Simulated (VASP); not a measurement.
A run of VASP 6.6.1 is set up as follows.

INCAR

```
  ALGO = Normal
  EDIFF = 1E-7
  ENCUT = 520
  GGA = PE
  ISIF = 2
  ISMEAR = 0
  LASPH = T
  LCHARG = F
  LREAL = F
  LWAVE = F
  NBANDS = 25
  NELM = 80
  PREC = Accurate
  SIGMA = 0.1
```

KPOINTS

```
k-points
0
Gamma
  6 6 6
```

Contents of POSCAR:

```
Sc2Si3
1.0
    1.7391603328      1.0041046863      8.0618903415
   -1.7391603328      1.0041046863      8.0618903415
    0.0000000000     -2.0082093726      8.0618903415
Sc Si
2 3
Direct
    0.4000000000      0.4000000000      0.4000000000
    0.6000000000      0.6000000000      0.6000000000
    0.0000000000      0.0000000000      0.0000000000
    0.2095000000      0.2095000000      0.2095000000
    0.7905000000      0.7905000000      0.7905000000
```

Potentials or basis: VASP PAW PBE potentials, release 64 (Sc_sv, Si).

Run with:

```console
$ cat potpaw_PBE.64/Sc_sv/POTCAR potpaw_PBE.64/Si/POTCAR > POTCAR
$ mpirun -np 1 vasp_std > vasp.out
```

Q: What does it give for the band gap on the k mesh?

A: Zero (bands 17 and 18 overlap by 0.67 eV).

Q: Predict the pressure.

A: 20.2 GPa.

Q: Predict the largest force.

A: 4.924 eV/Å.

Stress tensor (GPa, compression positive):
```
24.93  0.00  0.00
 0.00 24.93  0.00
 0.00  0.00 10.78
```

Caveat: the stress differs along the axes, from 11 to 25 GPa; forces of over 1 eV/Å act on the atoms, so gaps and moduli don't describe the material at rest.

The PBE single point behind this (5 atoms in its input) needed 4.1 min on one MPI rank of AMD EPYC 9R45 (Zen 5). The host was shared with other jobs, which can slow a run.
